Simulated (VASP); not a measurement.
# W32F (a cell with a defect) in VASP: a series of runs, part 2 of 3

VASP 6.6.1. Earlier steps stand in the parts before.

### 3 Single point, PBE

File INCAR:

```
SYSTEM = W32F
ALGO     = Normal         ! electronic algorithm
EDIFF    = 1E-6           ! SCF threshold, eV
ENCUT    = 520            ! plane-wave cutoff, eV
GGA      = PE             ! functional
ISIF     = 2              ! what is computed and relaxed
ISMEAR   = 1              ! smearing method
LASPH    = .TRUE.         ! aspherical terms in the spheres
LCHARG   = .FALSE.        ! write CHGCAR
LREAL    = Auto         
LUSENCCL = .FALSE.      
LWAVE    = .FALSE.        ! write WAVECAR
NBANDS   = 250            ! bands
NELM     = 60             ! most SCF steps
PREC     = Accurate       ! precision mode
SIGMA    = 0.1            ! smearing width, eV
```

File KPOINTS:

```
k-points
0
G
  2 2 2
  0 0 0
```

File POSCAR:

```
W32F
1.0
    0.0000000000      6.3684112200      6.3684112200
    6.3684112200      0.0000000000      6.3684112200
    6.3684112200      6.3684112200      0.0000000000
W F
32 1
Direct
    0.0005565982      0.0007243204     -0.0003601450
    0.1268217106      0.1244676339      0.1275260410
    0.2507081669      0.2518023271      0.2484468016
    0.4028456080      0.3684874282      0.3468743501
   -0.0005309467      0.0067111308      0.4984676641
    0.1243467598      0.1246135408      0.6252375168
    0.2602810266      0.2261415012      0.7742884534
    0.3769303837      0.3780650260      0.8728129725
    0.0010228900      0.5016372352     -0.0010071843
    0.1272713418      0.6277015468      0.1221985219
    0.2535926311      0.7549335790      0.2454385128
    0.3774367110      0.8788726608      0.3720889860
   -0.0250664066      0.5109694136      0.4893691636
    0.1178284866      0.6535514921      0.6318348013
    0.2510693074      0.7552136294      0.7500217134
    0.3784450619      0.8728728941      0.8758799891
    0.5050672191     -0.0005785644      0.0009526978
    0.6294046951      0.1236271571      0.1201868056
    0.7558978737      0.2503780243      0.2451729513
    0.8734712337      0.3776419945      0.3711633876
    0.5012642854      0.0013636213      0.4987581705
    0.6274232171      0.1275209693      0.6223246378
    0.7498363721      0.2512088373      0.7491399229
    0.8738250717      0.3751352872      0.8757350813
    0.5042605518      0.5019090819     -0.0062769430
    0.6280403726      0.6282902099      0.1214995623
    0.7486675665      0.7559846874      0.2443630843
    0.8767790386      0.8781582917      0.3726869921
    0.5040456668      0.5043499782      0.4960185548
    0.6219169581      0.6291784603      0.6227229518
    0.7505795975      0.7518920195      0.7485942305
    0.8728500497      0.8801605308      0.8767536742
    0.1886660155      0.4398077226      0.5605900767
```

Potentials or basis: VASP PAW PBE potentials, release 64 (W_sv, F).

Launch:

```console
> cat potpaw_PBE.64/W_sv/POTCAR potpaw_PBE.64/F/POTCAR > POTCAR
> mpirun -np 1 vasp_std > vasp.out
```

OUTCAR:

```text
SYSTEM = W32F
   EDIFF = 1E-6
   ENCUT = 520
   GGA = PE
   ISIF = 2
   ISMEAR = 1
   LASPH = .TRUE.
   LREAL = Auto
   NELM = 60
   PREC = Accurate

 ion  position               nearest neighbor table
   1  0.001  0.001  1.000-  18 2.73  32 2.73  10 2.74  28 2.74   6 2.75  24 2.75  16 2.78   2 2.78
                             7 3.10  15 3.15  19 3.15  27 3.16  11 3.18  23 3.19
   2  0.127  0.124  0.128-   7 2.60  11 2.72  19 2.73   5 2.73   3 2.74   9 2.77   1 2.78  17 2.78
                            12 3.15  28 3.16  20 3.16  16 3.20   8 3.21  24 3.21
   3  0.251  0.252  0.248-   4 2.71   2 2.74  12 2.74   8 2.76  10 2.76   6 2.77  20 2.77  18 2.78
                             5 3.16   9 3.18  17 3.18  21 3.19  13 3.19  25 3.21
   4  0.403  0.368  0.347-  33 2.03  19 2.60  25 2.60  21 2.71   3 2.71  29 2.85  11 2.85  18 3.01
                            26 3.10   7 3.14  13 3.15  22 3.19  10 3.20   6 3.33
[... 2240 lines left out ...]

 VOLUME and BASIS-vectors are now :
 -----------------------------------------------------------------------------
  energy-cutoff  :      520.00
  volume of cell :      516.56
      direct lattice vectors                 reciprocal lattice vectors
     0.000000000  6.368411220  6.368411220    -0.078512518  0.078512518  0.078512518
     6.368411220  0.000000000  6.368411220     0.078512518 -0.078512518  0.078512518
     6.368411220  6.368411220  0.000000000     0.078512518  0.078512518 -0.078512518

 POSITION                                       TOTAL-FORCE (eV/Angst)
 -----------------------------------------------------------------------------------
      6.37073      6.36966      0.00816         0.001685     -0.008680     -0.006860
      1.60480      1.61979      1.60031         0.001124      0.010875     -0.000568
      3.18579      3.17882      3.20019        -0.012093      0.000733     -0.005876
      4.55572      4.77452      4.91217        -0.086012     -0.011046      0.030698
      3.21719      9.53948      6.40777         0.012628      0.002763      0.008377
      4.77536      4.77366      1.58548         0.002082     -0.003520     -0.003243
[... 25 lines left out ...]
     11.18875     11.14220     11.16389        -0.017275     -0.004100     -0.009661
      6.37094      4.77157      4.00238        -0.001357      0.002837      0.010514
 -----------------------------------------------------------------------------------
    total drift:                               -0.001759     -0.007080     -0.001300

  FREE ENERGIE OF THE ION-ELECTRON SYSTEM (eV)
  ---------------------------------------------------
  free  energy   TOTEN  =      -413.8559696518 eV

  energy  without entropy=     -413.8447084452  energy(sigma->0) =     -413.85221592
```

stdout:

```text
Offloading initialized ...    1 GPUs detected
 POSCAR found type information on POSCAR W F
 POSCAR found :  2 types and      33 ions
 scaLAPACK will be used selectively (only on CPU)
 LDA part: xc-table for (Slater+PW92), standard interpolation
 POSCAR, INCAR and KPOINTS ok, starting setup
 FFT: planning ... GRIDC
 FFT: planning ... GRID_SOFT
 FFT: planning ... GRID
 WAVECAR not read
 entering main loop
```

It took 4.9 min on 1 × NVIDIA H100 80GB with 1 thread of AMD EPYC 7R13 (Zen 3), shared host; peak memory 2 GiB.

Results:

| Quantity | Value |
| --- | --- |
| Free energy | -413.8560 eV |
| Pressure | 6.7 GPa |
| Largest force | 0.102 eV/Å |
| Band gap on the k mesh | zero (an odd number of electrons rules out a gap without spin polarisation) |

Forces in eV/Å, atoms in the order of the input:
```
W    0.002 -0.009 -0.007
W    0.001  0.011 -0.001
W   -0.012  0.001 -0.006
W   -0.086 -0.011  0.031
W    0.013  0.003  0.008
W    0.002 -0.004 -0.003
W   -0.005  0.092 -0.044
W   -0.005  0.014 -0.003
W    0.001 -0.002 -0.015
W    0.008 -0.014  0.003
W    0.000  0.006  0.003
W   -0.011  0.001  0.010
W    0.003 -0.089 -0.033
W    0.089 -0.006  0.030
W    0.011  0.010  0.007
W    0.001  0.014 -0.004
W    0.000 -0.007  0.006
W    0.018 -0.003 -0.012
W   -0.018  0.012  0.006
W   -0.008 -0.009  0.004
W   -0.005 -0.003 -0.013
W    0.009  0.013  0.001
W    0.003  0.007  0.002
W    0.001 -0.001 -0.005
W   -0.021 -0.002  0.011
W    0.010  0.000  0.007
W    0.003  0.008 -0.006
W   -0.008 -0.015  0.007
W    0.001 -0.006  0.010
W    0.011 -0.009  0.004
W    0.010 -0.002 -0.002
W   -0.017 -0.004 -0.010
F   -0.001  0.003  0.011
```

Stress tensor (GPa, compression positive):
```
6.48 0.00 0.00
0.00 6.50 0.02
0.00 0.02 7.16
```

Caveat: the k points lie up to 0.43 Å⁻¹ apart, too coarse for converged energies and pressures of a metal; spin-orbit coupling is left out, which moves the levels of the heavy elements.

### 4 Single point, PBE

File INCAR:

```
ALGO = Normal
EDIFF = 1E-7
ENCUT = 520
GGA = PE
ISIF = 2
ISMEAR = 1
LASPH = T
LCHARG = F
LREAL = Auto
LUSENCCL = F
LWAVE = F
NBANDS = 250
NELM = 100
PREC = Accurate
SIGMA = 0.1
```

File KPOINTS:

```
k-points
0
Gamma
  2 2 2
```

File POSCAR:

```
W32F
1.0
    0.0000000000      6.3684112200      6.3684112200
    6.3684112200      0.0000000000      6.3684112200
    6.3684112200      6.3684112200      0.0000000000
W F
32 1
Direct
   -0.0056293475     -0.0010192495      0.0048318174
    0.1193558289      0.1256969709      0.1314043599
    0.2452919490      0.2530050187      0.2491189631
    0.3633908710      0.3864586339      0.3506952398
    0.0016348662     -0.0002302772      0.5023649368
    0.1224993916      0.1270763574      0.6262956901
    0.2209160890      0.2438114384      0.7782871314
    0.3700577614      0.3797944128      0.8796286556
   -0.0043322422      0.5036902281      0.0035391088
    0.1185830302      0.6312644333      0.1241384189
    0.2466690585      0.7536008330      0.2522530258
    0.3725962282      0.8820484114      0.3750531989
   -0.0037550967      0.5031840579      0.5026738835
    0.1195689904      0.6302809855      0.6291455375
    0.2461542520      0.7541837884      0.7530497536
    0.3729040758      0.8766678701      0.8767091677
    0.4965384443      0.0029032359      0.0029508145
    0.6232794747      0.1265719144      0.1254317556
    0.7498689760      0.2504663950      0.2493333023
    0.8731853688      0.3769437018      0.3764324283
    0.4993894694     -0.0000219050      0.4998154783
    0.6485148897      0.1013346151      0.6358051263
    0.7469501946      0.2533083911      0.7525420131
    0.8678011374      0.3772514709      0.8798490403
    0.4968422878      0.5045605394     -0.0024329459
    0.6227749533      0.6273567868      0.1260154177
    0.7508683618      0.7554779887      0.2483358008
    0.8737806507      0.8760730592      0.3759242953
    0.5060410499      0.5289334158      0.4931618565
    0.6241481372      0.6304917916      0.6266106038
    0.7500797821      0.7482141676      0.7539152756
    0.8750722602      0.8747740696      0.8806240373
    0.4347096009      0.3151421023      0.5644944046
```

Launch:

```console
> cat potpaw_PBE.64/W_sv/POTCAR potpaw_PBE.64/F/POTCAR > POTCAR
> mpirun -np 1 vasp_std > vasp.out
```

Run time: 4.5 min. Hardware: 1 × NVIDIA H100 80GB with 1 thread of AMD EPYC 7R13 (Zen 3), shared host; peak memory 1.9 GiB.

Results (log left out):

```
Free energy            : -413.8561 eV
Pressure               : 6.7 GPa
Largest force          : 0.096 eV/Å
Band gap on the k mesh : zero (an odd number of electrons rules out a gap without spin polarisation)
```

Forces in eV/Å, atoms in the order of the input:
```
W   -0.005  0.000  0.008
W    0.005  0.007 -0.014
W   -0.005 -0.014 -0.007
W   -0.044 -0.085  0.000
W   -0.005  0.014  0.008
W   -0.004 -0.005  0.002
W    0.042  0.000 -0.085
W   -0.001  0.005  0.000
W   -0.004  0.000  0.000
W    0.006  0.007  0.000
W    0.004  0.003  0.004
W    0.005 -0.005  0.013
W    0.004  0.003 -0.004
W   -0.002 -0.003  0.000
W   -0.004  0.000  0.000
W   -0.003  0.005  0.002
W    0.005 -0.003 -0.005
W    0.003 -0.001  0.000
W    0.002 -0.002  0.004
W   -0.003  0.005 -0.002
W    0.002 -0.002 -0.004
W   -0.043  0.085  0.000
W    0.005 -0.003  0.005
W    0.005 -0.005 -0.013
W   -0.005 -0.014  0.007
W   -0.004 -0.005 -0.002
W   -0.005  0.000 -0.008
W    0.003 -0.001  0.000
W    0.042  0.000  0.085
W    0.005  0.007  0.014
W   -0.005  0.014 -0.008
W    0.006 -0.007  0.000
F   -0.001 -0.001  0.000
```

Stress tensor (GPa, compression positive):
```
7.16 0.00 0.00
0.00 6.50 0.00
0.00 0.00 6.51
```

Levels at points of the mesh, in eV from the Fermi level:
| k point | band 225 | band 226 | band 227 | band 228 | band 229 | band 230 | band 231 | band 232 |
| --- | --- | --- | --- | --- | --- | --- | --- | --- |
| (0.00, 0.00, 0.00) | -0.49 | -0.10 | -0.10 | 0.00 | 0.57 | 0.58 | 0.63 | 0.63 |
| (0.50, 0.00, 0.00) | -0.91 | -0.15 | 0.01 | 0.21 | 0.28 | 0.38 | 0.42 | 0.45 |
| (0.00, 0.00, 0.50) | -0.91 | -0.15 | 0.01 | 0.21 | 0.28 | 0.38 | 0.42 | 0.45 |
| (0.50, 0.50, 0.00) | -0.51 | -0.43 | -0.40 | -0.34 | -0.02 | 0.13 | 0.30 | 0.38 |
| (0.00, 0.50, 0.50) | -0.71 | -0.53 | -0.37 | -0.16 | -0.07 | 0.00 | 0.16 | 0.16 |
| (0.50, 0.00, 0.50) | -0.51 | -0.43 | -0.40 | -0.34 | -0.02 | 0.13 | 0.30 | 0.38 |

Caveat: the k points lie up to 0.43 Å⁻¹ apart, too coarse for converged energies and pressures of a metal; spin-orbit coupling is left out, which moves the levels of the heavy elements.

### 5 Single point, PBE

File INCAR:

```
PREC = Accurate ; ENCUT = 520
EDIFF = 1E-6 ; ISMEAR = 1
SIGMA = 0.1 ; LREAL = Auto
LASPH = True ; NELM = 80
ALGO = Normal ; ISIF = 2
LWAVE = False ; LCHARG = True
GGA = PE ; LELF = True
LVHAR = True ; NBANDS = 250
LUSENCCL = False
```

File KPOINTS:

```
regular mesh
0
Gamma
  2 2 2
```

File POSCAR:

```
W32F
1.0
    0.0000000000      6.3684112200      6.3684112200
    6.3684112200      0.0000000000      6.3684112200
    6.3684112200      6.3684112200      0.0000000000
W F
32 1
Direct
   -0.0061370095     -0.0020711602      0.0046042881
    0.1207184137      0.1226864084      0.1313058267
    0.2480793004      0.2486183673      0.2489038388
    0.3813734566      0.3668390623      0.3502542350
   -0.0052515453      0.0050304540      0.5022420647
    0.1220682009      0.1260222483      0.6259954583
    0.2389888855      0.2239719532      0.7783643877
    0.3748774094      0.3734627708      0.8794944777
   -0.0020223254      0.4998274907      0.0028584838
    0.1215212042      0.6267511412      0.1252406562
    0.2454817137      0.7533355392      0.2491360004
    0.3720962605      0.8766337171      0.3761814238
   -0.0049578300      0.5027182431      0.4996082053
    0.0968702363      0.6517415972      0.6357435725
    0.2482385238      0.7504410182      0.7524231452
    0.3722764467      0.8711197045      0.8797009657
    0.4988511091     -0.0009867453      0.0033755672
    0.6264943268      0.1219216965      0.1239997658
    0.7486273005      0.2501101837      0.2521348645
    0.8769344986      0.3760147417      0.3748149134
    0.4982839346     -0.0003953890      0.5026109165
    0.6253326556      0.1228555244      0.6290145786
    0.7490670491      0.2496767161      0.7527442614
    0.8717155360      0.3764120936      0.8764514111
    0.4996370979      0.5002419583     -0.0027271323
    0.6223825477      0.6261789420      0.1257491032
    0.7505446547      0.7542524869      0.2482170113
    0.8712910973      0.8770143458      0.3758562249
    0.5234438991      0.5098865145      0.4928508684
    0.6255795774      0.6275428615      0.6263442894
    0.7434045693      0.7533001300      0.7537845522
    0.8698247190      0.8785228068      0.8803992560
    0.3101337102      0.4376476179      0.5642934911
```

Launch:

```console
> cat potpaw_PBE.64/W_sv/POTCAR potpaw_PBE.64/F/POTCAR > POTCAR
> mpirun -np 1 vasp_std > vasp.out
```

Wall time 3.3 min (1 × NVIDIA H100 80GB with 1 thread of AMD EPYC 7R13 (Zen 3), shared host); peak memory 2 GiB.

It converged, with:

```yaml
Free_energy: -413.8557 eV
Pressure: 6.7 GPa
Largest_force: 0.103 eV/Å
Band_gap_on_the_k_mesh: zero (an odd number of electrons rules out a gap without spin polarisation)
```

Forces in eV/Å, atoms in the order of the input:
```
W   -0.006  0.010  0.011
W    0.009  0.006 -0.014
W   -0.012 -0.011 -0.010
W   -0.082 -0.029  0.013
W    0.004  0.002  0.012
W   -0.004  0.004 -0.004
W    0.012  0.028 -0.077
W   -0.003 -0.016 -0.004
W    0.001 -0.001  0.002
W   -0.003  0.004  0.000
W   -0.004  0.007  0.001
W    0.011 -0.007 -0.005
W    0.005  0.000  0.000
W    0.075 -0.065 -0.019
W   -0.006  0.008  0.013
W   -0.009  0.011 -0.012
W    0.002 -0.005 -0.004
W    0.010 -0.009 -0.007
W   -0.004 -0.003 -0.003
W    0.007  0.007  0.012
W   -0.003 -0.003 -0.005
W    0.003 -0.008  0.007
W    0.000  0.009  0.008
W   -0.003  0.006 -0.003
W   -0.012 -0.005  0.007
W    0.003  0.000  0.001
W   -0.004 -0.008 -0.008
W    0.007 -0.008  0.000
W   -0.021  0.069  0.074
W    0.013  0.002  0.007
W    0.014 -0.006  0.005
W   -0.009  0.007 -0.004
F    0.011  0.003  0.005
```

Stress tensor (GPa, compression positive):
```
 6.50  0.04  0.01
 0.04  7.14 -0.04
 0.01 -0.04  6.50
```

Levels at points of the mesh, in eV from the Fermi level:
```csv
k point,band 224,band 225,band 226,band 227,band 228,band 229
"(0.00, 0.00, 0.00)",-0.53,-0.48,-0.10,-0.10,0.00,0.57
"(0.50, 0.00, 0.00)",-1.01,-0.92,-0.15,0.01,0.21,0.28
"(0.00, 0.50, 0.00)",-1.01,-0.91,-0.15,0.01,0.21,0.28
"(0.00, 0.00, 0.50)",-1.01,-0.91,-0.15,0.01,0.21,0.28
"(0.50, 0.50, 0.50)",-1.01,-0.92,-0.15,0.01,0.21,0.28
"(0.50, 0.50, 0.00)",-0.66,-0.51,-0.43,-0.40,-0.34,-0.02
"(0.00, 0.50, 0.50)",-0.66,-0.51,-0.43,-0.40,-0.34,-0.02
"(0.50, 0.00, 0.50)",-0.76,-0.71,-0.53,-0.37,-0.17,-0.07
```

Caveat: the k points lie up to 0.43 Å⁻¹ apart, too coarse for converged energies and pressures of a metal; spin-orbit coupling is left out, which moves the levels of the heavy elements.

(Continued in part 3 of 3.)
